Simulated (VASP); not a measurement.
# Si16N (a cell with a defect) in VASP: a series of runs, part 3 of 3

VASP 6.6.1. Earlier steps stand in the parts before.

### 5 Single point, PBEsol, collinear spin, ferromagnetic start

The input, INCAR:

```
SYSTEM = Si16N
ALGO = Normal
EDIFF = 1E-6
ENCUT = 520
GGA = PS
GGA_COMPAT = .FALSE.
ISIF = 2
ISMEAR = 0
ISPIN = 2
LASPH = .TRUE.
LCHARG = .FALSE.
LORBIT = 11
LREAL = .FALSE.
LWAVE = .FALSE.
MAGMOM = 0 0 0 0 0 0 0 0 0 0 0 0 0 0 0 0 1
NBANDS = 52
NELM = 200
PREC = Accurate
SIGMA = 0.05
```

The input, KPOINTS:

```
k-points
0
G
  2 2 2
  0 0 0
```

The input, POSCAR:

```
Si16N
1.0
    0.0000000000      5.4300000000      5.4300000000
    5.4300000000      0.0000000000      5.4300000000
    5.4300000000      5.4300000000      0.0000000000
Si N
16 1
Direct
    0.0189376573     -0.0271009888      0.0393057565
    0.1344122790      0.1276169178      0.1624326058
    0.0203373792     -0.0327656421      0.5322497185
    0.1387626221      0.0925218622      0.6631561342
   -0.0382804043      0.5992522337     -0.0585949511
    0.1349166635      0.5725198732      0.1560516976
    0.0142567576      0.4677853521      0.5264915308
    0.1714451101      0.5997029413      0.6020448790
    0.4997187040      0.0184983949     -0.0015432857
    0.6456635422      0.1079789668      0.1354265210
    0.5125931192     -0.0130015754      0.5111035643
    0.6465501629      0.1137222997      0.6244353229
    0.5056898243      0.4817550815     -0.0004720060
    0.6004576332      0.6514751394      0.1044883484
    0.5450619783      0.4874203942      0.4747633721
    0.6418087616      0.6127722871      0.6254715569
    1.0449909698      0.3933552425      0.1524846247
```

Potentials or basis: VASP PAW PBE potentials, release 64 (Si, N).

Run with:

```console
$ cat potpaw_PBE.64/Si/POTCAR potpaw_PBE.64/N/POTCAR > POTCAR
$ mpirun -np 1 vasp_std > vasp.out
```

OUTCAR:

```text
SYSTEM = Si16N
   EDIFF = 1E-6
   ENCUT = 520
   GGA = PS
   ISIF = 2
   ISMEAR = 0
   ISPIN = 2
   LASPH = .TRUE.
   LORBIT = 11
   LREAL = .FALSE.
   NELM = 200
   PREC = Accurate

 ion  position               nearest neighbor table
   1  0.019  0.973  0.039-  10 2.35   4 2.36   2 2.47   6 2.52
   2  0.134  0.128  0.162-  17 1.77   9 2.31   3 2.33   1 2.47   5 3.01
   3  0.020  0.967  0.532-   8 2.33   2 2.33   4 2.35  12 2.35   5 3.01
   4  0.139  0.093  0.663-   3 2.35  11 2.35   7 2.35   1 2.36
   5  0.962  0.599  0.941-  17 1.73   8 2.28  14 2.31   6 2.47   3 3.01   2 3.01
   6  0.135  0.573  0.156-  17 1.84   7 2.33  13 2.34   5 2.47   1 2.52
   7  0.014  0.468  0.526-   8 2.31   6 2.33  16 2.34   4 2.35
   8  0.171  0.600  0.602-   5 2.28   7 2.31   3 2.33  15 2.34
   9  0.500  0.018  0.998-   2 2.31  14 2.32  10 2.35  12 2.35
  10  0.646  0.108  0.135-   9 2.35   1 2.35  13 2.35  11 2.36
  11  0.513  0.987  0.511-  12 2.35  16 2.35   4 2.35  10 2.36
  12  0.647  0.114  0.624-  11 2.35  15 2.35   3 2.35   9 2.35
  13  0.506  0.482  1.000-  14 2.34   6 2.34  16 2.35  10 2.35
  14  0.600  0.651  0.104-   5 2.31   9 2.32  13 2.34  15 2.37
  15  0.545  0.487  0.475-   8 2.34  16 2.35  12 2.35  14 2.37
  16  0.642  0.613  0.625-   7 2.34  15 2.35  11 2.35  13 2.35
  17  0.045  0.393  0.152-   5 1.73   2 1.77   6 1.84

  LATTYP: Found a face centered cubic cell.
 ALAT       =    10.8600000000

  Lattice vectors:

 A1 = (   0.0000000000,   5.4300000000,   5.4300000000)
 A2 = (   5.4300000000,   0.0000000000,   5.4300000000)
 A3 = (   5.4300000000,   5.4300000000,   0.0000000000)

Analysis of symmetry for initial positions (statically):
=====================================================================
 Subroutine PRICEL returns:
 Original cell was already a primitive cell.

 Routine SETGRP: Setting up the symmetry group for a
 face centered cubic supercell.

 Subroutine GETGRP returns: Found  1 space group operations
 (whereof  1 operations were pure point group operations)
 out of a pool of 48 trial point group operations.

The static configuration has the point symmetry C_1 .

Analysis of symmetry for dynamics (positions and initial velocities):
=====================================================================
 Subroutine PRICEL returns:
 Original cell was already a primitive cell.

 Routine SETGRP: Setting up the symmetry group for a
 face centered cubic supercell.

 Subroutine GETGRP returns: Found  1 space group operations
 (whereof  1 operations were pure point group operations)
 out of a pool of 48 trial point group operations.

The dynamic configuration has the point symmetry C_1 .

Analysis of structural, dynamic, and magnetic symmetry:
=====================================================================
 Subroutine PRICEL returns:
 Original cell was already a primitive cell.

 Routine SETGRP: Setting up the symmetry group for a
 face centered cubic supercell.

 Subroutine GETGRP returns: Found  1 space group operations
 (whereof  1 operations were pure point group operations)
 out of a pool of 48 trial point group operations.

The overall configuration has the point symmetry C_1 .

 Subroutine INISYM returns: Found  1 space group operations
 (whereof  1 operations are pure point group operations),
 and found     1 'primitive' translations

[... 122 lines left out ...]
   ISMEAR =     0;   SIGMA  =   0.05  broadening in eV -4-tet -1-fermi 0-gaus
   EFERMI_NEDOS =   21; number of points for ismear=-14 and -15
   IALGO  =     38    algorithm
   IMIX   =      4    mixing-type and parameters
     AMIX     =   0.40;   BMIX     =  1.00
     AMIX_MAG =   1.60;   BMIX_MAG =  1.00
  volume/ion in A,a.u.               =      18.84       127.11
  Fermi-wavevector in a.u.,A,eV,Ry     =   0.981480  1.854728 13.106528  0.963303
  Thomas-Fermi vector in A             =   2.112490
   LORBIT       =     11    0 simple, 1 ext, 2 COOP (PROOUT), +10 PAW based schemes
   GGA     = PS    functional components
   LHFCALC =     F    Hartree Fock is set to
   AEXX    =    0.0000 exact exchange contribution
   IVDW    =     0    specifies the selected vdW correction
   LEPSILON=     F    determine dielectric tensor
   LRPA    =     F    only Hartree local field effects (RPA)
 spin polarized calculation
 Gauss-broadening in eV      SIGMA  =   0.05
  energy-cutoff  :      520.00
  volume of cell :      320.21
 maximum number of plane-waves:      8646
 NGX is ok and might be reduce to    60

 number of electron      69.0000000 magnetization       0.0025423

 Free energy of the ion-electron system (eV)
  ---------------------------------------------------
  ext. energy  EPLUGINS =         0.00000000
  ---------------------------------------------------
  free energy    TOTEN  =       -98.09596185 eV

  energy without entropy =      -98.09124983  energy(sigma->0) =      -98.09360584

 E-fermi :   6.1115     XC(G=0):  -9.6970

 val. band max:        6.0800404226   @ k =   0.0000   0.0000   0.5000
 cond. band min:       6.1429766722   @ k =   0.0000   0.5000   0.0000
 fundamental gap:      0.0629362496
 Fermi energy:         6.1114768831

 spin component 1

 k-point     1 :       0.0000    0.0000    0.0000
  band No.  band energies     occupation
      1     -10.4736      1.00000
      2      -5.7636      1.00000
      3      -4.1268      1.00000
      4      -3.8025      1.00000
      5      -3.7683      1.00000
      6      -3.1771      1.00000
[... 381 lines left out ...]
     45      10.0423      0.00000
     46      10.2061      0.00000
 Fermi energy:         6.1114768831

 spin component 2

 k-point     1 :       0.0000    0.0000    0.0000
  band No.  band energies     occupation
      1     -10.4733      1.00000
      2      -5.7635      1.00000
      3      -4.1266      1.00000
      4      -3.8023      1.00000
      5      -3.7681      1.00000
      6      -3.1769      1.00000
[... 381 lines left out ...]
     45      10.0426      0.00000
     46      10.2063      0.00000
 [bands above 46 left out]

------------------------ aborting loop because EDIFF is reached ----------------------------------------

  FORCE on cell =-STRESS in cart. coord.  units (eV):
  Direction    XX          YY          ZZ          XY          YZ          ZX
  --------------------------------------------------------------------------------------
  -------------------------------------------------------------------------------------
  Total        2.2442395      6.8284053      0.0756452     -1.2243092      0.3472993     -1.9078855
  in kB       11.2292382     34.1664920      0.3784973     -6.1259327      1.7377410     -9.5462632
  external PRESSURE =      15.2580758 kB  Pullay stress =       0.0000000 kB

 VOLUME and BASIS-vectors are now :
 -----------------------------------------------------------------------------
  energy-cutoff  :      520.00
  volume of cell :      320.21
      direct lattice vectors                 reciprocal lattice vectors
     0.000000000  5.430000000  5.430000000    -0.092081031  0.092081031  0.092081031
     5.430000000  0.000000000  5.430000000     0.092081031 -0.092081031  0.092081031
     5.430000000  5.430000000  0.000000000     0.092081031  0.092081031 -0.092081031

 POSITION                                       TOTAL-FORCE (eV/Angst)
 -----------------------------------------------------------------------------------
      5.49627      0.31626      5.38567         0.007690      0.011470      0.001970
      1.57497      1.61187      1.42282         0.000496      0.007813     -0.005175
      8.14220      3.00055      5.36251         0.003056     -0.001117      0.000822
      4.10333      4.35442      1.25587        -0.002947      0.001893      0.001886
      8.36577     10.33397      8.47608        -0.008189     -0.051883      0.035807
      3.95614      1.57996      3.84138        -0.000579     -0.002984     -0.003188
[... 9 lines left out ...]
      6.72366      6.88133      6.81238         0.003403      0.000574     -0.001365
      2.96391      1.07229      2.38022        -0.020090      0.025093     -0.017263
 -----------------------------------------------------------------------------------
    total drift:                               -0.000069     -0.000000      0.000047

  FREE ENERGIE OF THE ION-ELECTRON SYSTEM (eV)
  ---------------------------------------------------
  free  energy   TOTEN  =       -98.0959618487 eV

  energy  without entropy=      -98.0912498335  energy(sigma->0) =      -98.09360584

 total charge

# of ion       s       p       d       tot
------------------------------------------
    1        0.763   0.874   0.000   1.637
    2        0.751   0.906   0.000   1.658
    3        0.748   0.951   0.000   1.699
    4        0.742   0.948   0.000   1.690
    5        0.767   0.918   0.000   1.686
    6        0.735   0.892   0.000   1.627
[... 9 lines left out ...]
   16        0.741   0.952   0.000   1.693
   17        1.254   2.564   0.000   3.818
--------------------------------------------------
tot         13.222  17.589   0.000  30.811

 magnetization (x)

# of ion       s       p       d       tot
------------------------------------------
    1        0.000   0.000   0.000   0.000
    2        0.000   0.000   0.000   0.000
    3        0.000   0.000   0.000   0.000
    4        0.000   0.000   0.000   0.000
    5        0.000   0.000   0.000   0.000
    6        0.000   0.000   0.000   0.000
[... 9 lines left out ...]
   16       -0.000   0.000   0.000   0.000
   17        0.000   0.000   0.000   0.000
--------------------------------------------------
tot          0.000   0.001   0.000   0.001
```

It took 9.2 min on 1 thread of Oxide Virtual Turin-like, shared host; peak memory 0.7 GiB.

Results:

```
Free energy                                           : -98.0960 eV
Pressure                                              : 1.5 GPa
Largest force                                         : 0.064 eV/Å
Net moment                                            : 0.00 μB per cell
Valence electrons inside the program's atomic spheres : Si 1.64, 1.66, 1.70, 1.69, 1.63, 1.73, 1.71, 1.68 (each value once); N 3.82
```

Forces on the atoms (eV/Å):
```
Si   0.008  0.011  0.002
Si   0.000  0.008 -0.005
Si   0.003 -0.001  0.001
Si  -0.003  0.002  0.002
Si  -0.008 -0.052  0.036
Si  -0.001 -0.003 -0.003
Si   0.011  0.005 -0.004
Si   0.008  0.003 -0.014
Si   0.003  0.000 -0.005
Si   0.002  0.001  0.003
Si  -0.001  0.008  0.001
Si   0.000 -0.005  0.002
Si  -0.001 -0.001  0.007
Si  -0.006 -0.004 -0.004
Si   0.001  0.001  0.000
Si   0.003  0.001 -0.001
N   -0.020  0.025 -0.017
```

Stress tensor (GPa, compression positive):
```
 1.12 -0.61 -0.95
-0.61  3.42  0.17
-0.95  0.17  0.04
```

Caveat: the k points lie up to 0.50 Å⁻¹ apart; the PAW data sets were made with another functional, which shifts forces and pressure a little.

### 6 Overview

| spin | cell | gap on the mesh (eV) | pressure (GPa) | moment (μB) | largest force (eV/Å) |
| --- | --- | --- | --- | --- | --- |
| collinear, zero start | as given, atomic positions A | none | 1.9 | 0.00 | 0.38 |
| collinear, zero start | as given, atomic positions B | none | 2.1 | 0.00 | 0.26 |
| collinear, zero start | as given, atomic positions C | none | 1.9 | 0.00 | 0.13 |
| collinear, ferromagnetic start | as given, atomic positions D | none | 1.5 | 0.00 | 0.06 |

Alike in all rows: task single point; level PBEsol; potentials or basis VASP PAW PBE potentials, release 64 (Si, N); k mesh 2 × 2 × 2; cutoff (eV) 520; smearing gaussian 0.05 eV.

Caveats: all runs use coarse meshes; the PAW data sets were made with another functional, which shifts forces and pressure a little; no moment was typed at the start, so none could form (at least some runs).

Total energies depend on the potentials used, so only differences within one code and one set of settings carry meaning.

The gap in the log of VASP goes by the Fermi energy; the results here count the filled bands.